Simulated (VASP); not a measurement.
Sr3AlN3, 14 atoms in the cell. The structure is hexagonal, space group P6_3/m (No. 176). Conventional cell: a = 7.661 Å, b = 7.661 Å, c = 5.396 Å, α = 90.00°, β = 90.00°, γ = 120.00°. Sr (site symmetry m) has 5 N at 2.55 to 2.83 Å and 3 Al at 3.01 to 3.48 Å within 3.5 Å. Al (site symmetry -6) has 3 N at 1.86 Å within 2.5 Å. Within 2.6 Å of N (site symmetry m) lie 1 Al at 1.86 Å and 1 Sr at 2.55 Å. 

| Item | Value |
| --- | --- |
| Program | VASP 6.6.1 |
| Task | electric field gradients |
| Functional | r2SCAN |
| Potentials or basis | VASP PAW PBE potentials, release 64 (Sr_sv, Al, N) |
| Cutoff | 520 eV |
| k mesh | 4 × 4 × 5 |
| Occupations | fermi-dirac, width 0.02 eV |
| Spin | no spin polarisation |
| Dipole correction | no |
| Further INCAR settings | ALGO = Normal; EDIFF = 1e-08; NBANDS = 61 |

Potentials or basis: VASP PAW PBE potentials, release 64 (Sr_sv, Al, N).

Launch:

```console
$ cat potpaw_PBE.64/Sr_sv/POTCAR potpaw_PBE.64/Al/POTCAR potpaw_PBE.64/N/POTCAR > POTCAR
$ cp INCAR.step1 INCAR
$ mpirun -np 1 vasp_std > vasp.out
$ cp INCAR.step2 INCAR
$ mpirun -np 1 vasp_std > vasp.out
```

Hardware: 1 thread of AMD EPYC 7R43 64-Core Processor (Zen 3) (shared host).

**Question.** How long does it take, and how much memory?

**Answer.** Wall time 24 min on 1 thread of AMD EPYC 7R43 64-Core Processor (Zen 3), on a shared host, peak memory 0.42 GiB. Counts: k points 12.
